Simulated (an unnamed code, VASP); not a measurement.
**HfN: VASP and the unnamed code over several settings**

```
Hf N
1.0
     0.00000    2.45482    2.45482
     2.45482    0.00000    2.45482
     2.45482    2.45482    0.00000
Hf N
1 1
Direct
  0.00000 0.00000 0.00000
  0.25000 0.25000 0.25000
```

Single points on this cell with VASP 6.6.1 and the unnamed code. Each row is one pair of runs. Alike in all rows: spin: off; k mesh: 5 × 5 × 5; smearing: fermi-dirac, width 0.05 eV; VASP's potentials, cutoff: VASP PAW PBE potentials, release 64 (Hf_pv, N), 520 eV.

```csv
level,"unnamed code's potentials, cutoff","gap on the k mesh at the Fermi level (eV), VASP","gap on the k mesh at the Fermi level (eV), the unnamed code","pressure (GPa), VASP","pressure (GPa), the unnamed code"
r2SCAN0,"unnamed-code PAW, 500 eV",?,none,?,-3.0
r2SCANh,"unnamed-code PAW, 500 eV",none,none,-4.4,-2.3
HF,"unnamed-code PAW, 420 eV",none,none,1.4,8.8
```

Question: Fill in what VASP gave in row 1.

Answer: gap on the k mesh at the Fermi level (eV): none; pressure (GPa): -6.1.

VASP's potentials hold 15 valence electrons a cell and the unnamed code's 31, so a difference there can come from the potentials and not from the codes.

A gap of «none» marks a metal or a gap that the smearing closes.

The k mesh is coarse, so the values compare programs but aren't converged. Spin-orbit coupling is off throughout.

The unnamed code was a development build.
